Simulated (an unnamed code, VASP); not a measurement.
# CsBa: VASP beside the unnamed code

File INCAR:

```
SYSTEM = CsBa
PREC = Accurate
ENCUT = 400
EDIFF = 1E-6
ISMEAR = -1
SIGMA = 0.0816
LREAL = .FALSE.
LASPH = .TRUE.
NELM = 120
ALGO = Normal
ISIF = 2
LWAVE = .FALSE.
LCHARG = .FALSE.
GGA = PE
NBANDS = 16
GGA_COMPAT = .FALSE.
```

File KPOINTS:

```
regular mesh
0
G
  4 4 4
  0 0 0
```

POSCAR

```
CsBa
1.0
    6.1543120881      0.0000000000      0.0000000000
    0.0000000000      6.1543120881      0.0000000000
    0.0000000000      0.0000000000      6.1543120881
Ba Cs
1 1
Direct
    0.0000000000      0.0000000000      0.0000000000
    0.5000000000      0.5000000000      0.5000000000
```

Input for the unnamed code:

```yaml
crystal:
  lattice:
    - [6.1543120881, 0.0, 0.0]
    - [0.0, 6.1543120881, 0.0]
    - [0.0, 0.0, 6.1543120881]
  atoms:
    - { symbol: Ba, position: [0.0, 0.0, 0.0] }
    - { symbol: Cs, position: [0.5, 0.5, 0.5] }
kpoints:
  mp_grid: { grid: [4, 4, 4] }
scf:
  occupations: { method: fermi_dirac, width: 0.0816 }
hamiltonian:
  xc: pbe
  pseudopotentials: { kind: all_electron, lapw: { basis_error: 0.001 } }
output:
  forces: true
  stress: true
  eigenvalues: true
```

Alike in both runs: task single point; functional PBE; k mesh 4 × 4 × 4; occupations fermi-dirac, width 0.0816 eV; no spin polarisation.

|  | VASP | unnamed code |
| --- | --- | --- |
| version | VASP 6.6.1 | unnamed code |
| potentials or method | VASP PAW PBE potentials, release 64 (Ba_sv, Cs_sv), cutoff 400 eV | all-electron LAPW, scalar-relativistic |

```csv
,VASP,unnamed code,unnamed code less VASP
pressure (GPa),-0.8,-0.8,+0.01
```

The unnamed code ran all-electron here, and VASP with PAW potentials.

Neither program's run includes spin-orbit coupling.

Time and hardware:

- unnamed code: 1.9 s of wall time on 1 thread of an Intel Xeon Platinum 8488C (Sapphire Rapids), started by `dft run input.yaml --threads 1 --pin off --max-ram 2560MiB --backend cpu --events-out ev --progress --plain --runs-dir out`.

Each time is that of a single run on a shared host, so it is rough. A run may also have computed things that aren't shown. The unnamed code was a development build. These times show the scale of the cost.
